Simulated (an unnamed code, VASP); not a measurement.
One calculation of MgS, two programs

POSCAR

```
MgS
1.0
    0.0667560700      2.5184650300      2.7068920500
    3.0521833800      0.1936562600      2.5799918600
    3.3922924900      2.7316739500     -0.1464528500
Mg S
1 1
Direct
    0.9960441600      0.0048933100      0.0057007100
    0.7539558400      0.7451066900      0.7442992900
```

File INCAR.step1:

```
SYSTEM = MgS
PREC = Accurate ; ENCUT = 520
EDIFF = 1E-5 ; ISMEAR = -1
SIGMA = 0.05 ; LREAL = .False.
LASPH = .True. ; NELM = 80
ALGO = Normal ; ISIF = 2
LWAVE = .True. ; GGA = PE
NBANDS = 11
```

Contents of INCAR.step2:

```
SYSTEM = MgS
PREC = Accurate ; ENCUT = 520
EDIFF = 1E-6 ; ISMEAR = -1
SIGMA = 0.05 ; LREAL = .False.
LASPH = .True. ; NELM = 80
ALGO = Normal ; ISIF = 2
LWAVE = .False. ; LCHARG = .True.
GGA = PE ; LHFCALC = .True.
AEXX = 0.1 ; HFSCREEN = 0.2
PRECFOCK = Normal ; LELF = .True.
LVHAR = .True. ; ISTART = 1
NBANDS = 11
```

KPOINTS

```
regular mesh
0
Gamma
  5 5 4
  0 0 0
```

Contents of input:

```
crystal:
  lattice:
    - [0.06675607, 2.51846503, 2.70689205]
    - [3.05218338, 0.19365626, 2.57999186]
    - [3.39229249, 2.73167395, -0.14645285]
  atoms:
    - { symbol: Mg, position: [0.99604416, 0.00489331, 0.00570071] }
    - { symbol: S, position: [0.75395584, 0.74510669, 0.74429929] }
hamiltonian:
  xc: { exchange: pbe, correlation: pbe, exx: { coeff: 0.1, omega: 0.2 } }
  pseudopotentials: { kind: paw }
kpoints:
  mp_grid: { grid: [5, 5, 4] }
scf:
  occupations: { method: fermi_dirac, width: 0.05 }
output:
  forces: true
  stress: true
  eigenvalues: true
```

Alike in both runs: task single point; functional PBE-based screened hybrid with a share of 0.1 of exact exchange and HFSCREEN = 0.2; k mesh 5 × 5 × 4; occupations fermi-dirac, width 0.05 eV; no spin polarisation.

|  | VASP | unnamed code |
| --- | --- | --- |
| version | VASP 6.6.1 | unnamed code |
| potentials or method | VASP PAW PBE potentials, release 64 (Mg, S) | unnamed-code PAW |
| plane-wave cutoff (eV) | 520 | 420 |
| valence electrons in the cell | 8 | 16 |

|  | VASP | unnamed code | unnamed code less VASP |
| --- | --- | --- | --- |
| gap on the k mesh at the Fermi level (eV) | 3.15 | 3.16 | +0.012 |
| least direct gap on the mesh (eV) | 3.23 | 3.24 | +0.012 |
| pressure (GPa) | 4.2 | 4.3 | +0.14 |
| traceless stress, the component that is largest in VASP (GPa) | -8.52 | -8.50 | +0.029 |
| rms of the force components (eV/Å) | 1.025 | 1.023 | -0.0017 |

VASP's potentials were made for PBE, not for PBE-based screened hybrid. Atom by atom the forces differ by 0.002 eV/Å (rms over components). The functional is the same, so the differences come from potentials, cutoffs and numerics. VASP's potentials hold 8 valence electrons a cell and the unnamed code's 16, so a difference there can come from the potentials and not from the codes.

The k mesh is coarse, so the values compare programs but aren't converged. Noted on the unnamed code's run: odd divisions of the mesh miss points on the zone boundary, where band edges often lie, so the gap on the mesh can be too wide.

Time and hardware:

|  | VASP | unnamed code |
| --- | --- | --- |
| wall time | not given | 17 s |
| run on | 1 core | 2 threads |
| processor | Intel Xeon Platinum 8259CL (Skylake/Cascade Lake) | AMD EPYC 7R13 (Zen 3) |
| GPUs | none | 1 NVIDIA H100 GPU |
| launch command | `mpirun -np 1 vasp_std > vasp.out` | not recorded |

Each run was timed once on a host shared with other jobs, which can slow it. A run may also have computed things that aren't shown. The unnamed code was a development build.
